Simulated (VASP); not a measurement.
CmTlS2: single point with PBE+U

Crystal: CmTlS2.

```
Tl Cm S
1.0
     2.07021    1.19524    7.52819
    -2.07021    1.19524    7.52819
     0.00000   -2.39048    7.52819
Tl Cm S
1 1 2
Cartesian
  0.0000 0.0000 11.2923
  0.0000 0.0000 0.0000
  0.0000 0.0000 6.0079
  0.0000 0.0000 16.5767
```

```
Program                : VASP 6.6.1
Task                   : single point
Functional             : PBE
Potentials or basis    : VASP PAW PBE potentials, release 64 (Tl_d, Cm, S)
Cutoff                 : 520 eV
k mesh                 : 6 × 6 × 6
Occupations            : gaussian, width 0.05 eV
Spin                   : collinear spin
Starting moments       : [0.0, 7.43, 0.0, 0.0] μB
Hubbard terms          : Cm f U = 4.0 eV
Dipole correction      : no
Further INCAR settings : ALGO = Normal; EDIFF = 1e-07; NBANDS = 34
```

The pressure is -0.1 GPa. The band gap on the k mesh is 1.28 eV (least direct gap 1.73 eV), the net moment is 7.00 μB per cell and the site moments are Tl -0.00; Cm +6.86; S -0.04 μB. The valence electrons inside the program's atomic spheres are Tl 11.13; Cm 16.08; S 3.74.

Levels at points of the mesh, in eV from the valence-band top:
Spin up:
```
           k point  band 23  band 24  band 25  band 26  band 27  band 28
(0.00, 0.00, 0.00)    -1.56    -0.90    -0.90     2.32     2.32     2.46
(0.50, 0.00, 0.00)    -2.36    -1.42    -0.76     1.36     1.91     3.04
(0.50, 0.50, 0.00)    -2.43    -2.02    -1.65     1.28     1.63     4.05
(0.50, 0.50, 0.50)    -0.83    -0.83     0.00     1.73     2.29     2.29
```
Spin down:
```tsv
k point	band 16	band 17	band 18	band 19	band 20	band 21
(0.00, 0.00, 0.00)	-2.20	-1.47	-1.47	2.88	3.20	3.20
(0.50, 0.00, 0.00)	-2.26	-1.71	-1.01	1.96	2.17	2.92
(0.50, 0.50, 0.00)	-2.36	-2.29	-1.92	1.55	2.00	2.91
(0.50, 0.50, 0.50)	-1.41	-1.41	-0.50	2.06	2.90	3.22
```

Eigenvalues of the final occupation matrices:
```csv
site,spin,trace,eigenvalues
site 2 f,1,6.95,0.99 0.99 0.99 0.99 0.99 0.99 1.00
site 2 f,2,0.09,0.00 0.01 0.01 0.01 0.02 0.02 0.03
```

Wall time 36 min on 1 thread of AMD EPYC 7R43 64-Core Processor (Zen 3), on a shared host, peak memory 0.73 GiB.

Caveat: the magnetic or orbital state may not be the lowest; spin-orbit coupling is left out, which moves the levels of the heavy elements. A k mesh can miss the band edges.
